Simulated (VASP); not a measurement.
# Si21H8Cl2 in VASP: a series of runs

The runs below take Si21H8Cl2 through single point, with PBE.

Program: VASP 6.6.1. These are calculated values, not measurements. Logs are shortened: lines on timing, memory, paths and dates and some standing lists are left out, and cuts for length are marked.

### Step 1. The cell of the first run

The cell holds a slab with vacuum, 31 atoms: a = 7.679 Å, b = 7.679 Å, c = 19.256 Å, α = 90.00°, β = 90.00°, γ = 90.00°.

### Step 2. Single point, PBE

The input, INCAR:

```
SYSTEM = Si21H8Cl2
ALGO     = Normal         ! electronic algorithm
EDIFF    = 1E-6           ! SCF threshold, eV
ENCUT    = 400            ! plane-wave cutoff, eV
GGA      = PE             ! functional
GGA_COMPAT= .False.      
ISIF     = 2              ! what is computed and relaxed
ISMEAR   = -1             ! smearing method
LASPH    = .True.         ! aspherical terms in the spheres
LCHARG   = .False.        ! write CHGCAR
LREAL    = Auto         
LWAVE    = .False.        ! write WAVECAR
NBANDS   = 74             ! bands
NELM     = 120            ! most SCF steps
NELMDL   = -8           
PREC     = Accurate       ! precision mode
SIGMA    = 0.02           ! smearing width, eV
```

The input, KPOINTS:

```
k-points
0
Gamma
  1 1 1
  0 0 0
```

The input, POSCAR:

```
Si21H8Cl2
1.0
    7.6791800000      0.0000000000      0.0000000000
    0.0000000000      7.6791800000      0.0000000000
    0.0000000000      0.0000000000     19.2555000000
H Si Cl
8 21 2
Direct
    0.4093926695      0.0000000000      0.0519332139
    0.0906086327      0.0000000000      0.0519332139
    0.9093939718      0.0000000000      0.0519332139
    0.5906099349      0.0000000000      0.0519332139
    0.4093926695      0.5000013022      0.0519332139
    0.0906086327      0.5000013022      0.0519332139
    0.9093939718      0.5000013022      0.0519332139
    0.5906099349      0.5000013022      0.0519332139
    0.2500006511      0.0000000000      0.0968814105
    0.7500019533      0.0000000000      0.0968814105
    0.2500006511      0.5000013022      0.0968814105
    0.7500019533      0.5000013022      0.0968814105
    0.2505345623      0.2480212731      0.1617096414
    0.7505619090      0.2449350061      0.1623847732
    0.2500266956      0.7548592428      0.1753680767
    0.7502103089      0.7552889762      0.1750772507
    0.0034899560      0.2544672738      0.2296850251
    0.4993892577      0.2535557182      0.2295707720
    0.0004427556      0.7504447089      0.2457947080
    0.4999101467      0.7513432424      0.2458518345
   -0.0110558679      0.0089202233      0.3030147231
    0.5075541920      0.0107303124      0.3018410324
    0.0016277780      0.4998710800      0.3061826491
    0.4992199688      0.4987511687      0.3050453117
    0.2519279402      0.0908300105      0.3636207837
    0.7477621309      0.0924968551      0.3613045623
    0.2524488292      0.3960839569      0.3442289216
    0.7497154644      0.3823324886      0.3402975773
    0.3880622671      0.1652520191      0.4580145932
    0.5299393946      0.0134519571      0.5290176833
    0.2679713199      0.3346711498      0.5270130612
```

Potentials or basis: VASP PAW PBE potentials, release 64 (H, Si, Cl).

The run is started by

```
cat potpaw_PBE.64/H/POTCAR potpaw_PBE.64/Si/POTCAR potpaw_PBE.64/Cl/POTCAR > POTCAR
mpirun -np 1 vasp_gam > vasp.out
```

OUTCAR:

```text
SYSTEM = Si21H8Cl2
   EDIFF = 1E-6
   ENCUT = 400
   GGA = PE
   ISIF = 2
   ISMEAR = -1
   LASPH = .True.
   LREAL = Auto
   NELM = 120
   NELMDL = -8
   PREC = Accurate

 ion  position               nearest neighbor table
   1  0.409  0.000  0.052-   9 1.50
   2  0.091  0.000  0.052-   9 1.50
   3  0.909  0.000  0.052-  10 1.50
   4  0.591  0.000  0.052-  10 1.50
   5  0.409  0.500  0.052-  11 1.50
   6  0.091  0.500  0.052-  11 1.50
   7  0.909  0.500  0.052-  12 1.50
   8  0.591  0.500  0.052-  12 1.50
   9  0.250  0.000  0.097-   1 1.50   2 1.50  13 2.28  15 2.41
  10  0.750  0.000  0.097-   4 1.50   3 1.50  14 2.26  16 2.41
  11  0.250  0.500  0.097-   5 1.50   6 1.50  13 2.30  15 2.47
  12  0.750  0.500  0.097-   8 1.50   7 1.50  14 2.33  16 2.47
  13  0.251  0.248  0.162-   9 2.28  11 2.30  17 2.31  18 2.32
  14  0.751  0.245  0.162-  10 2.26  18 2.32  12 2.33  17 2.34
  15  0.250  0.755  0.175-  19 2.35  20 2.35   9 2.41  11 2.47
  16  0.750  0.755  0.175-  19 2.36  20 2.36  10 2.41  12 2.47
  17  0.003  0.254  0.230-  13 2.31  14 2.34  21 2.36  23 2.39  28 3.05  27 3.11
  18  0.499  0.254  0.230-  13 2.32  14 2.32  22 2.33  24 2.38  28 3.04  27 3.11
  19  0.000  0.750  0.246-  23 2.25  21 2.27  15 2.35  16 2.36
  20  0.500  0.751  0.246-  24 2.25  22 2.27  15 2.35  16 2.36
  21  0.989  0.009  0.303-  26 2.26  19 2.27  17 2.36  25 2.42
  22  0.508  0.011  0.302-  26 2.26  20 2.27  18 2.33  25 2.38
  23  0.002  0.500  0.306-  27 2.21  28 2.23  19 2.25  17 2.39
  24  0.499  0.499  0.305-  27 2.19  28 2.23  20 2.25  18 2.38
  25  0.252  0.091  0.364-  29 2.17  27 2.37  22 2.38  21 2.42
  26  0.748  0.092  0.361-  21 2.26  22 2.26  28 2.26
  27  0.252  0.396  0.344-  24 2.19  23 2.21  25 2.37  29 3.00  18 3.11  17 3.11
  28  0.750  0.382  0.340-  24 2.23  23 2.23  26 2.26  18 3.04  17 3.05
  29  0.388  0.165  0.458-  31 2.08  30 2.10  25 2.17  27 3.00
  30  0.530  0.013  0.529-  29 2.10
  31  0.268  0.335  0.527-  29 2.08

  LATTYP: Found a simple tetragonal cell.
 ALAT       =     7.6791800000
 C/A-ratio  =     2.5074942898

  Lattice vectors:

 A1 = (   7.6791800000,   0.0000000000,   0.0000000000)
 A2 = (   0.0000000000,   7.6791800000,   0.0000000000)
 A3 = (   0.0000000000,   0.0000000000,  19.2555000000)

Analysis of symmetry for initial positions (statically):
=====================================================================
 Subroutine PRICEL returns:
 Original cell was already a primitive cell.

 Routine SETGRP: Setting up the symmetry group for a
 simple tetragonal supercell.

 Subroutine GETGRP returns: Found  1 space group operations
 (whereof  1 operations were pure point group operations)
 out of a pool of 16 trial point group operations.

The static configuration has the point symmetry C_1 .

Analysis of symmetry for dynamics (positions and initial velocities):
=====================================================================
 Subroutine PRICEL returns:
 Original cell was already a primitive cell.

 Routine SETGRP: Setting up the symmetry group for a
 simple tetragonal supercell.

 Subroutine GETGRP returns: Found  1 space group operations
 (whereof  1 operations were pure point group operations)
 out of a pool of 16 trial point group operations.

The dynamic configuration has the point symmetry C_1 .

 Subroutine INISYM returns: Found  1 space group operations
 (whereof  1 operations are pure point group operations),
 and found     1 'primitive' translations

----------------------------------------------------------------------------------------

                                     Primitive cell

  volume of cell :    1135.4931

  direct lattice vectors                    reciprocal lattice vectors
     7.679180000  0.000000000  0.000000000     0.130222237  0.000000000  0.000000000
     0.000000000  7.679180000  0.000000000     0.000000000  0.130222237  0.000000000
     0.000000000  0.000000000 19.255500000     0.000000000  0.000000000  0.051933214

  length of vectors
     7.679180000  7.679180000 19.255500000     0.130222237  0.130222237  0.051933214

  position of ions in fractional coordinates (direct lattice)
     0.409392670  0.000000000  0.051933214
     0.090608633  0.000000000  0.051933214
     0.909393972  0.000000000  0.051933214
     0.590609935  0.000000000  0.051933214
     0.409392670  0.500001302  0.051933214
     0.090608633  0.500001302  0.051933214
[... 23 lines left out ...]
     0.529939395  0.013451957  0.529017683
     0.267971320  0.334671150  0.527013061

  ion indices of the primitive-cell ions
   primitive index   ion index
                 1           1
                 2           2
                 3           3
                 4           4
                 5           5
                 6           6
[... 23 lines left out ...]
                30          30
                31          31

----------------------------------------------------------------------------------------

 KPOINTS: k-points

Automatic generation of k-mesh.
 Grid dimensions read from file:
 generate k-points for:    1    1    1

 Generating k-lattice:

  Cartesian coordinates                     Fractional coordinates (reciprocal lattice)
     0.130222237  0.000000000  0.000000000     1.000000000  0.000000000  0.000000000
     0.000000000  0.130222237  0.000000000     0.000000000  1.000000000  0.000000000
     0.000000000  0.000000000  0.051933214     0.000000000  0.000000000  1.000000000

  Length of vectors
     0.130222237  0.130222237  0.051933214

  Shift w.r.t. Gamma in fractional coordinates (k-lattice)
     0.000000000  0.000000000  0.000000000

 Subroutine IBZKPT returns following result:
 ===========================================

 Found      1 irreducible k-points:

 Following reciprocal coordinates:
            Coordinates               Weight
  0.000000  0.000000  0.000000      1.000000
   k-points           NKPTS =      1   k-points in BZ     NKDIM =      1   number of bands    NBANDS=     74
   number of dos      NEDOS =    301   number of ions     NIONS =     31
   total plane-waves  NPLWV = 315000
   dimension x,y,z NGX =    50 NGY =   50 NGZ =  126
   dimension x,y,z NGXF=   100 NGYF=  100 NGZF=  252
   ions per type =               8  21   2
   NGX,Y,Z   is equivalent  to a cutoff of  10.82, 10.82, 10.88 a.u.
   NGXF,Y,Z  is equivalent  to a cutoff of  21.65, 21.65, 21.76 a.u.
 SYSTEM =  Si21H8Cl2
   PREC   = accura    normal or accurate (medium, high low for compatibility)
   ISTART =      0    job   : 0-new  1-cont  2-samecut
   ICHARG =      2    charge: 1-file 2-atom 10-const
   ISPIN  =      1    spin polarized calculation?
   LNONCOLLINEAR =      F non collinear calculations
   LSORBIT =      F    spin-orbit coupling
   LASPH  =      T    aspherical Exc in radial PAW
   ENCUT  =  400.0 eV  29.40 Ry    5.42 a.u.  12.52 12.52 31.40*2*pi/ulx,y,z
   NELM   =    120;   NELMIN=  2; NELMDL= -8     # of ELM steps
   EDIFF  = 0.1E-05   stopping-criterion for ELM
   LREAL  =      T    real-space projection
   EDIFFG = 0.1E-04   stopping-criterion for IOM
   NSW    =      0    number of steps for IOM
   IBRION =     -1    ionic relax: 0-MD 1-quasi-New 2-CG
   NFREE  =      0    steps in history (QN), initial steepest desc. (CG)
   ISIF   =      2    stress and relaxation
   ISYM   =      2    0-nonsym 1-usesym 2-fastsym
   POTIM  = 0.5000    time-step for ionic-motion
   TEBEG  =    0.0;   TEEND  =   0.0 temperature during run
   PSTRESS=    0.0 pullay stress
   NELECT =     106.0000    total number of electrons
   NUPDOWN=      -1.0000    fix difference up-down
   EMIN   =  10.00;   EMAX   =-10.00  energy-range for DOS
   EFERMI =   0.00;   METHOD = LEGACY
   ISMEAR =    -1;   SIGMA  =   0.02  broadening in eV -4-tet -1-fermi 0-gaus
   EFERMI_NEDOS =   21; number of points for ismear=-14 and -15
   IALGO  =     38    algorithm
   IMIX   =      4    mixing-type and parameters
     AMIX     =   0.40;   BMIX     =  1.00
     AMIX_MAG =   1.60;   BMIX_MAG =  1.00
  volume/ion in A,a.u.               =      36.63       247.18
  Fermi-wavevector in a.u.,A,eV,Ry     =   0.742646  1.403398  7.503931  0.551523
  Thomas-Fermi vector in A             =   1.837574
   LORBIT       =      0    0 simple, 1 ext, 2 COOP (PROOUT), +10 PAW based schemes
   GGA     = PE    functional components
   LHFCALC =     F    Hartree Fock is set to
   AEXX    =    0.0000 exact exchange contribution
   IVDW    =     0    specifies the selected vdW correction
   LEPSILON=     F    determine dielectric tensor
   LRPA    =     F    only Hartree local field effects (RPA)
 non-spin polarized calculation
  energy-cutoff  :      400.00
  volume of cell :     1135.49
 maximum number of plane-waves:     10304
 NGX is ok and might be reduce to    50

 number of electron     105.9999979 magnetization

 Free energy of the ion-electron system (eV)
  ---------------------------------------------------
  ext. energy  EPLUGINS =         0.00000000
  ---------------------------------------------------
  free energy    TOTEN  =      -132.97269120 eV

  energy without entropy =     -132.97260830  energy(sigma->0) =     -132.97264975

 E-fermi :  -0.2624     XC(G=0):  -4.8294

 val. band max:       -0.4463138346   @ k =   0.0000   0.0000   0.0000
 cond. band min:      -0.0785177893   @ k =   0.0000   0.0000   0.0000
 fundamental gap:      0.3677960452
 Fermi energy:        -0.2624275455

 k-point     1 :       0.0000    0.0000    0.0000
  band No.  band energies     occupation
      1     -16.8945      2.00000
      2     -16.2158      2.00000
      3     -12.4593      2.00000
      4     -11.0332      2.00000
      5     -10.6561      2.00000
      6     -10.3451      2.00000
[... 57 lines left out ...]
     64       2.0316      0.00000
     65       2.1079      0.00000
 [bands above 65 left out]

------------------------ aborting loop because EDIFF is reached ----------------------------------------

  FORCE on cell =-STRESS in cart. coord.  units (eV):
  Direction    XX          YY          ZZ          XY          YZ          ZX
  --------------------------------------------------------------------------------------
  -------------------------------------------------------------------------------------
  Total       45.4833812     15.9442293      1.7836903      2.9534879      1.1751316     -1.2005786
  in kB       64.1769140     22.4972595      2.5167816      4.1673626      1.6581071     -1.6940127
  external PRESSURE =      29.7303184 kB  Pullay stress =       0.0000000 kB

 VOLUME and BASIS-vectors are now :
 -----------------------------------------------------------------------------
  energy-cutoff  :      400.00
  volume of cell :     1135.49
      direct lattice vectors                 reciprocal lattice vectors
     7.679180000  0.000000000  0.000000000     0.130222237  0.000000000  0.000000000
     0.000000000  7.679180000  0.000000000     0.000000000  0.130222237  0.000000000
     0.000000000  0.000000000 19.255500000     0.000000000  0.000000000  0.051933214

 POSITION                                       TOTAL-FORCE (eV/Angst)
 -----------------------------------------------------------------------------------
      3.14380      0.00000      1.00000        -0.985105     -0.169388      0.105337
      0.69580      0.00000      1.00000         0.957987     -0.171378      0.118461
      6.98340      0.00000      1.00000        -0.988142     -0.178033      0.061928
      4.53540      0.00000      1.00000         0.945186     -0.142325      0.147908
      3.14380      3.83960      1.00000        -0.967182      0.165079      0.168743
      0.69580      3.83960      1.00000         0.957297      0.159550      0.138708
[... 23 lines left out ...]
      4.06950      0.10330     10.18650        -0.144514     -0.100006     -0.327282
      2.05780      2.57000     10.14790        -0.192874      0.079805      0.081518
 -----------------------------------------------------------------------------------
    total drift:                               -0.000424     -0.005699      0.001399

  FREE ENERGIE OF THE ION-ELECTRON SYSTEM (eV)
  ---------------------------------------------------
  free  energy   TOTEN  =      -132.9726911964 eV

  energy  without entropy=     -132.9726082954  energy(sigma->0) =     -132.97264975
```

Wall time 3.3 min (1 thread of Intel Xeon (Emerald Rapids), shared host); peak memory 0.65 GiB.

Results:

```yaml
Free_energy: -132.9727 eV
Largest_force: 1.976 eV/Å
```

Forces on the atoms (eV/Å):
```
H   -0.985 -0.169  0.105
H    0.958 -0.171  0.118
H   -0.988 -0.178  0.062
H    0.945 -0.142  0.148
H   -0.967  0.165  0.169
H    0.957  0.160  0.139
H   -0.970  0.155  0.095
H    0.972  0.094  0.140
Si   0.005 -0.490 -0.092
Si   0.162 -0.578 -0.133
Si  -0.097  0.545  0.110
Si   0.072  0.369  0.309
Si   0.087  0.263  0.220
Si   0.144  0.582  0.261
Si  -0.007 -0.356 -0.805
Si   0.051 -0.546 -0.904
Si  -0.054 -0.168 -0.106
Si   0.223 -0.160 -0.264
Si  -0.032  0.410 -0.867
Si   0.037  0.530 -0.858
Si   0.244  0.314  0.715
Si  -0.565  0.436  0.337
Si  -0.036 -0.231  0.183
Si   0.324 -0.244 -0.149
Si  -0.701 -0.563 -1.760
Si  -0.335  0.455 -0.034
Si   0.008 -0.802  1.063
Si   0.023 -0.294  0.551
Si   0.861  0.638  1.492
Cl  -0.145 -0.100 -0.327
Cl  -0.193  0.080  0.082
```

Caveat: the k points lie up to 0.82 Å⁻¹ apart, too coarse for converged energies, forces and pressures; there is no dipole correction, which matters where the two faces differ.

### Step 3. Single point, PBE

The input, INCAR:

```
SYSTEM = Si21H8Cl2
PREC     = Accurate       ! precision mode
ENCUT    = 400            ! plane-wave cutoff, eV
EDIFF    = 1E-6           ! SCF threshold, eV
ISMEAR   = -1             ! smearing method
SIGMA    = 0.02           ! smearing width, eV
LREAL    = Auto         
LASPH    = .TRUE.         ! aspherical terms in the spheres
NELM     = 120            ! most SCF steps
ALGO     = Normal         ! electronic algorithm
ISIF     = 2              ! what is computed and relaxed
LWAVE    = .FALSE.        ! write WAVECAR
LCHARG   = .FALSE.        ! write CHGCAR
GGA      = PE             ! functional
NBANDS   = 74             ! bands
GGA_COMPAT= .FALSE.      
NELMDL   = -8
```

The input, KPOINTS:

```
Automatic mesh
0
G
  1 1 1
  0 0 0
```

The input, POSCAR:

```
Si21H8Cl2
1.0
    7.6791800000      0.0000000000      0.0000000000
    0.0000000000      7.6791800000      0.0000000000
    0.0000000000      0.0000000000     19.2555000000
H Si Cl
8 21 2
Direct
    0.4093926695      0.0000000000      0.0519332139
    0.0906086327      0.0000000000      0.0519332139
    0.9093939718      0.0000000000      0.0519332139
    0.5906099349      0.0000000000      0.0519332139
    0.4093926695      0.5000013022      0.0519332139
    0.0906086327      0.5000013022      0.0519332139
    0.9093939718      0.5000013022      0.0519332139
    0.5906099349      0.5000013022      0.0519332139
    0.2500006511      0.0000000000      0.0968814105
    0.7500019533      0.0000000000      0.0968814105
    0.2500006511      0.5000013022      0.0968814105
    0.7500019533      0.5000013022      0.0968814105
    0.2541677627      0.2502220289      0.1604528576
    0.7581538654      0.2563164296      0.1608008102
    0.2501699400      0.7461083084      0.1635117239
    0.7508223534      0.7402483078      0.1614655553
    0.0066022674      0.2544542516      0.2273947703
    0.5058352585      0.2588687855      0.2227467477
   -0.0028909337      0.7505228423      0.2318246735
    0.5026838803      0.7550806206      0.2307496559
   -0.0165382241     -0.0011199112      0.3010101010
    0.4900262788      0.0094932011      0.2905092052
    0.0089983566      0.5011212135      0.3069980006
    0.5016681469      0.4954305017      0.2976344421
    0.2373300274      0.0677546301      0.3471319883
    0.7510307090      0.1044382343      0.3498740620
    0.2568633630      0.3863042669      0.3520604503
    0.7538565316      0.3865647113      0.3389732804
    0.5299914835      0.1869730883      0.3940017138
    0.6822343011     -0.0013282668      0.4615408585
    0.4083248472      0.3471724846      0.4636337670
```

Potentials or basis: VASP PAW PBE potentials, release 64 (H, Si, Cl).

The run is started by

```
cat potpaw_PBE.64/H/POTCAR potpaw_PBE.64/Si/POTCAR potpaw_PBE.64/Cl/POTCAR > POTCAR
mpirun -np 1 vasp_gam > vasp.out
```

Wall time 3.6 min (1 thread of Intel Xeon 8481C, shared host); peak memory 0.65 GiB.

Results (log left out):

```yaml
Free_energy: -130.2445 eV
Largest_force: 5.640 eV/Å
```

Forces on the atoms (eV/Å):
```
H   -0.960 -0.089  0.001
H    0.942 -0.083  0.021
H   -0.948 -0.049  0.026
H    0.888  0.025  0.187
H   -0.880  0.100  0.053
H    0.897  0.009  0.035
H   -0.889  0.139 -0.076
H    0.884 -0.021  0.009
Si  -0.072 -0.416 -0.747
Si   0.340 -0.132 -0.442
Si  -0.179  0.019 -0.914
Si   0.153 -0.262 -1.624
Si  -0.192 -0.291  0.391
Si  -0.172 -0.508  0.280
Si  -0.085  0.580  0.308
Si  -0.063  1.081  0.588
Si   0.249 -0.121  0.941
Si   0.083 -0.169  0.405
Si   0.134 -0.558  0.619
Si   0.018 -1.194  0.319
Si   0.807 -0.734 -1.159
Si   0.347  0.353 -0.532
Si  -0.091  0.612 -0.670
Si  -0.342  0.285 -0.445
Si   1.627  1.180  1.041
Si   3.481 -2.567 -3.188
Si   0.462 -0.976 -0.892
Si  -0.122  1.075  0.514
Si  -5.333  1.078  1.484
Cl  -0.094  0.010  0.630
Cl  -0.889  1.623  2.840
```

Levels at points of the mesh, in eV from the Fermi level:
```
           k point  band 51  band 52  band 53  band 54  band 55  band 56
(0.00, 0.00, 0.00)    -1.06    -0.56    -0.14     0.14     0.34     0.74
```

Caveat: the k points lie up to 0.82 Å⁻¹ apart, too coarse for converged energies, forces and pressures; there is no dipole correction, which matters where the two faces differ.

(Part 1 of 2 ends here.)
